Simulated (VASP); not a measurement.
Wanted: the native input for a VASP 6.6.1 run.

```yaml
Task: single point
Functional: PBEsol
Potentials_or_basis: VASP PAW PBE potentials, release 64 (C_h)
Cutoff: 1300 eV
k_mesh: 12 × 12 × 4
Occupations: gaussian, width 0.05 eV
Spin: no spin polarisation
Dipole_correction: no
Further_INCAR_settings: ALGO = Normal; EDIFF = 1e-06; NBANDS = 26
```

The structure of C lies in POSCAR:

```
C
1.0
    2.5180184914      0.0000000000      0.0000000000
   -1.2590092457      2.1806679808      0.0000000000
    0.0000000000      0.0000000000      8.3045881824
C
8
Direct
    0.0000000000      0.0000000000      0.0929681641
    0.0000000000      0.0000000000      0.5929681641
    0.0000000000      0.0000000000      0.4070318359
    0.0000000000      0.0000000000      0.9070318359
    0.3333333333      0.6666666667      0.1555285626
    0.6666666667      0.3333333333      0.6555285626
    0.3333333333      0.6666666667      0.3444714374
    0.6666666667      0.3333333333      0.8444714374
```

These files were run (other wordings do the same):

INCAR

```
  ALGO = Normal
  EDIFF = 1E-6
  ENCUT = 1300
  GGA = PS
  GGA_COMPAT = False
  ISIF = 2
  ISMEAR = 0
  LASPH = True
  LCHARG = True
  LELF = True
  LREAL = False
  LVHAR = True
  LWAVE = False
  NBANDS = 26
  NELM = 120
  PREC = Accurate
  SIGMA = 0.05
```

KPOINTS

```
k-points
0
Gamma
  12 12 4
```

Potentials or basis: VASP PAW PBE potentials, release 64 (C_h).

Run with:

```bash
$ cat potpaw_PBE.64/C_h/POTCAR > POTCAR
$ mpirun -np 1 vasp_std > vasp.out
```

It gave:

```json
{"Pressure": "-6.4 GPa", "Largest force": "0.005 eV/Å", "Band gap on the k mesh": "4.40 eV (least direct gap 5.24 eV)"}
```

Caveat: the cell stands under tension; the PAW data sets were made with another functional, which shifts forces and pressure a little.

Run time: 3.2 min on 1 thread of Intel(R) Xeon(R) Platinum 8259CL CPU @ 2.50GHz (Skylake/Cascade Lake), on a shared host, peak memory 0.38 GiB.
